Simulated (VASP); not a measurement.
A run of VASP 6.6.1:

File INCAR:

```
ALGO = Normal ; EDIFF = 1E-6
ENCUT = 400 ; GGA = PS
GGA_COMPAT = F ; ISIF = 2
ISMEAR = -1 ; LASPH = T
LCHARG = F ; LREAL = F
LWAVE = F ; NBANDS = 51
NELM = 120 ; PREC = Accurate
SIGMA = 0.05
```

Contents of KPOINTS:

```
k-points
0
Gamma
  6 6 2
```

The input POSCAR:

```
AlInAsP
1.0
    2.9390050000     -2.9390050000      0.0000000000
    0.0000000000      2.9390050000     -2.9390050000
   11.3991750000     11.3991750000     11.3991750000
In Al P As
3 3 3 3
Direct
    0.0000000000      0.0000000000      0.0000000000
    0.3333330000      0.6666670000      0.1718840000
    0.6666670000      0.3333330000      0.3437680000
    0.0000000000      0.0000000000      0.5156520000
    0.3333330000      0.6666670000      0.6771010000
    0.6666670000      0.3333330000      0.8385510000
    0.0000000000      0.0000000000      0.1289130000
    0.3333330000      0.6666670000      0.3007970000
    0.6666670000      0.3333330000      0.4726810000
    0.0000000000      0.0000000000      0.6367390000
    0.3333330000      0.6666670000      0.7981880000
    0.6666670000      0.3333330000      0.9596380000
```

Potentials or basis: VASP PAW PBE potentials, release 64 (In_d, Al, P, As).

Command:

```bash
$ cat potpaw_PBE.64/In_d/POTCAR potpaw_PBE.64/Al/POTCAR potpaw_PBE.64/P/POTCAR potpaw_PBE.64/As/POTCAR > POTCAR
$ mpirun -np 1 vasp_std > vasp.out
```

Hardware: 1 thread of AMD EPYC 7R13, with other jobs on the host.

Q: Estimate the wall time of this run.

A: Run time: 6.5 min on 1 thread of AMD EPYC 7R13, with other jobs on the host, peak memory 0.36 GiB. Counts: scf iterations 14, k points 14.
